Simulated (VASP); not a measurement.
# NiSb (P6_3/mmc) in VASP: notebook, part 2 of 2

VASP 6.6.1. The steps go on from the part before.

### 4 Single point, r2SCAN

This run uses another cell than the first one, of 17.13 Å³/atom.

POSCAR reads:

```
NiSb
1.0
    3.9309693213      0.0000000000      0.0000000000
   -1.9654846606      3.4043192938      0.0000000000
    0.0000000000      0.0000000000      5.1205299967
Sb Ni
2 2
Direct
    0.3333333333      0.6666666667      0.2500000000
    0.6666666667      0.3333333333      0.7500000000
    0.0000000000      0.0000000000      0.0000000000
    0.0000000000      0.0000000000      0.5000000000
```

INCAR.step1 reads:

```
SYSTEM = NiSb
PREC = Accurate
ENCUT = 520
ISMEAR = 0
SIGMA = 0.1
LREAL = .FALSE.
LASPH = .TRUE.
NELM = 60
NBANDS = 23
GGA = PE
ALGO = Normal
EDIFF = 1E-4
LWAVE = .TRUE.
LCHARG = .FALSE.
```

INCAR.step2 reads:

```
SYSTEM = NiSb
PREC = Accurate
ENCUT = 520
EDIFF = 1E-6
ISMEAR = 0
SIGMA = 0.1
LREAL = .FALSE.
LASPH = .TRUE.
NELM = 60
ALGO = Normal
ISIF = 2
LWAVE = .FALSE.
LCHARG = .FALSE.
METAGGA = R2SCAN
LMIXTAU = .TRUE.
NBANDS = 23
ISTART = 1
```

KPOINTS reads:

```
Automatic mesh
0
G
  12 12 8
  0 0 0
```

Command:

```bash
$ cat potpaw_PBE.64/Sb/POTCAR potpaw_PBE.64/Ni/POTCAR > POTCAR
$ cp INCAR.step1 INCAR
$ mpirun -np 1 vasp_std > vasp.out
$ cp INCAR.step2 INCAR
$ mpirun -np 1 vasp_std > vasp.out
```

Wall time 4.9 min (1 thread of Intel Xeon 6975P-C (Granite Rapids), shared host); peak memory 0.29 GiB.

It converged, with:

* Free energy: -76.3672 eV
* Pressure: 0.0 GPa
* Band gap on the k mesh: zero (bands 15 and 16 overlap by 3.56 eV)

Stress tensor (GPa, compression positive):
```
-0.06  0.00  0.00
 0.00 -0.06  0.00
 0.00  0.00  0.06
```

Levels at points of the mesh, in eV from the Fermi level:
| k point | band 13 | band 14 | band 15 | band 16 | band 17 | band 18 |
| --- | --- | --- | --- | --- | --- | --- |
| (0.00, 0.00, 0.00) | -0.11 | 0.53 | 0.53 | 2.53 | 2.53 | 3.52 |
| (0.50, 0.00, 0.00) | -1.71 | -1.51 | -1.43 | -0.30 | 1.14 | 3.66 |
| (0.00, 0.00, 0.50) | 0.34 | 0.34 | 2.12 | 2.12 | 2.12 | 2.12 |
| (0.50, 0.00, 0.50) | -1.97 | -1.97 | 0.15 | 0.15 | 1.80 | 1.80 |

Caveat: the PAW data sets were made with another functional, which shifts forces and pressure a little; spin-orbit coupling is left out, which moves the levels of the heavy elements.

### 5 Relaxation of cell and atoms, r2SCAN

This run uses another cell than the first one, of 19.10 Å³/atom.

POSCAR reads:

```
NiSb
1.0
    4.0580431739      0.0000000000      0.0000000000
   -2.0290215869      3.5143684783      0.0000000000
    0.0000000000      0.0000000000      5.3557148603
Sb Ni
2 2
Direct
    0.3333333333      0.6666666667      0.2500000000
    0.6666666667      0.3333333333      0.7500000000
    0.0000000000      0.0000000000      0.0000000000
    0.0000000000      0.0000000000      0.5000000000
```

INCAR.step1 reads:

```
SYSTEM = NiSb
PREC     = Accurate       ! precision mode
ENCUT    = 600            ! plane-wave cutoff, eV
ISMEAR   = 0              ! smearing method
SIGMA    = 0.1            ! smearing width, eV
LREAL    = .FALSE.        ! projectors in reciprocal space
LASPH    = .TRUE.         ! aspherical terms in the spheres
NELM     = 80             ! most SCF steps
GGA      = PE             ! functional
ALGO     = Normal         ! electronic algorithm
EDIFF    = 1E-4           ! SCF threshold, eV
LWAVE    = .TRUE.         ! write WAVECAR
LCHARG   = .FALSE.        ! write CHGCAR
```

INCAR.step2 reads:

```
SYSTEM = NiSb
PREC     = Accurate       ! precision mode
ENCUT    = 600            ! plane-wave cutoff, eV
EDIFF    = 1E-6           ! SCF threshold, eV
ISMEAR   = 0              ! smearing method
SIGMA    = 0.1            ! smearing width, eV
LREAL    = .FALSE.        ! projectors in reciprocal space
LASPH    = .TRUE.         ! aspherical terms in the spheres
NELM     = 80             ! most SCF steps
ALGO     = Normal         ! electronic algorithm
ISIF     = 3              ! what is computed and relaxed
LWAVE    = .FALSE.        ! write WAVECAR
LCHARG   = .FALSE.        ! write CHGCAR
METAGGA  = R2SCAN         ! meta-GGA
LMIXTAU  = .TRUE.       
IBRION   = 2              ! ionic algorithm
NSW      = 80             ! ionic steps
EDIFFG   = -0.05          ! ionic threshold
ISTART   = 1
```

KPOINTS reads:

```
Automatic mesh
0
G
  6 6 4
  0 0 0
```

Command:

```bash
$ cat potpaw_PBE.64/Sb/POTCAR potpaw_PBE.64/Ni/POTCAR > POTCAR
$ cp INCAR.step1 INCAR
$ mpirun -np 1 vasp_std > vasp.out
$ cp INCAR.step2 INCAR
$ mpirun -np 1 vasp_std > vasp.out
```

Run time: 3.9 min. Hardware: 1 thread of Intel Xeon 6975P-C (Granite Rapids), shared host; peak memory 0.26 GiB.

The run converged. Its results:

| Property | Result |
| --- | --- |
| Free energy | -76.3460 eV |
| Relaxed volume | 17.13 Å³/atom |
| Relaxed cell | a = 3.918 Å, b = 3.918 Å, c = 5.153 Å, α = 90.00°, β = 90.00°, γ = 120.00° |
| Space group after relaxing (to 0.1 Å) | P6_3/mmc (No. 194) |
| Energy gained by relaxing | 67.9 meV/atom |
| Ionic steps | 5 |
| Pressure after relaxing | 0.2 GPa |
| Band gap on the k mesh | zero (bands 15 and 16 overlap by 3.60 eV) |

Stress tensor (GPa, compression positive):
```
 0.28  0.00  0.00
 0.00  0.28  0.00
 0.00  0.00 -0.07
```

The path:
| step | energy change (eV) | largest force (eV/Å) | pressure (GPa) | volume (Å³) |
| --- | --- | --- | --- | --- |
| 1 | 0.0000 | 0.0000 | -10.08 | 76.38 |
| 2 | -0.1236 | 0.0000 | 10.63 | 63.85 |
| 3 | -0.2709 | 0.0000 | -0.19 | 68.69 |
| 4 | -0.2709 | 0.0000 | 0.00 | 68.54 |
| 5 | -0.2718 | 0.0000 | 0.16 | 68.52 |

Final structure:
```
Sb Ni
1.0
     3.91823    0.00000    0.00000
    -1.95911    3.39328    0.00000
     0.00000    0.00000    5.15346
Sb Ni
2 2
Direct
  0.33333 0.66667 0.25000
  0.66667 0.33333 0.75000
  0.00000 0.00000 0.00000
  0.00000 0.00000 0.50000
```

Levels at points of the mesh, in eV from the Fermi level:
```tsv
k point	band 12	band 13	band 14	band 15	band 16	band 17	band 18	band 19
(0.00, 0.00, 0.00)	-1.53	-0.23	0.52	0.52	2.51	2.51	3.54	4.18
(0.50, 0.00, 0.00)	-2.05	-1.78	-1.61	-1.53	-0.35	1.04	3.62	4.05
(0.00, 0.00, 0.50)	-2.34	0.24	0.24	2.09	2.09	2.09	2.09	5.49
(0.50, 0.00, 0.50)	-2.15	-2.05	-2.05	0.10	0.10	1.76	1.76	5.39
```

Caveat: the PAW data sets were made with another functional, which shifts forces and pressure a little; spin-orbit coupling is left out, which moves the levels of the heavy elements.

### 6 The runs side by side

| task | cell | k mesh | cutoff (eV) | gap on the mesh (eV) | pressure (GPa) |
| --- | --- | --- | --- | --- | --- |
| single point | a = 3.926, b = 3.926, c = 5.145 Å, angles 90.0, 90.0, 120.0°, 4 atoms | 6 × 6 × 4 | 520 | none | -0.1 |
| single point | a = 3.931, b = 3.931, c = 5.121 Å, angles 90.0, 90.0, 120.0°, 4 atoms | 12 × 12 × 8 | 520 | none | 0.0 |
| relaxation of cell and atoms | relaxed from a = 4.058, b = 4.058, c = 5.356 Å, angles 90.0, 90.0, 120.0°, 4 atoms | 6 × 6 × 4 | 600 | none | 0.2 |

Alike in all rows: level r2SCAN; potentials or basis VASP PAW PBE potentials, release 64 (Sb, Ni); no spin polarisation; smearing gaussian 0.1 eV.

Caveats: the PAW data sets were made with another functional, which shifts forces and pressure a little; spin-orbit coupling is left out, which moves the levels of the heavy elements.

Absolute energies hang on the potentials; compare differences alone.
